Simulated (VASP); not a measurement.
Crystal: SnTe.

```
Sn Te
1.0
     0.00000    3.18581    3.18581
     3.18581    0.00000    3.18581
     3.18581    3.18581    0.00000
Sn Te
1 1
Direct
  0.00000 0.00000 0.00000
  0.25000 0.25000 0.25000
```

- Program: VASP 6.6.1
- Task: relaxation of cell and atoms
- Functional: PBEsol
- Potentials or basis: VASP PAW PBE potentials, release 64 (Sn_d, Te)
- Cutoff: 500 eV
- k mesh: 6 × 6 × 6
- Occupations: fermi-dirac, width 0.03 eV
- Spin: no spin polarisation

At the start: pressure 15.7 GPa; volume 32.33 Å³/atom.

Q: Where does the relaxation end?

A: Over 4 steps the energy falls by 457.8 meV/atom and the volume is 44.50 Å³/atom (+37.6 %); space group F-43m (No. 216, to 0.1 Å) before and after.

The path:
```tsv
step	energy change (eV)	largest force (eV/Å)	pressure (GPa)	volume (Å³)
1	0.0000	0.0000	15.74	64.67
2	-0.8318	0.0000	-2.42	99.19
3	-0.9152	0.0000	0.21	88.24
4	-0.9156	0.0000	-0.01	89.00
```

Final structure:
```
CELL_PARAMETERS angstrom
0.00000 3.54368 3.54368
3.54368 0.00000 3.54368
3.54368 3.54368 0.00000
ATOMIC_POSITIONS crystal
Sn 0.00000 0.00000 0.00000
Te 0.25000 0.25000 0.25000
```

Caveat: the volume moved by over 15 % at a fixed basis, so the end points are rough; the PAW data sets were made with another functional, which shifts forces and pressure a little.

Timing: the PBEsol cell relaxation behind this (2 atoms in its input) took 48 s on one MPI rank of Intel Xeon 8481C. The command was `mpirun -np 1 vasp_std > vasp.out`. The host was shared with other jobs.
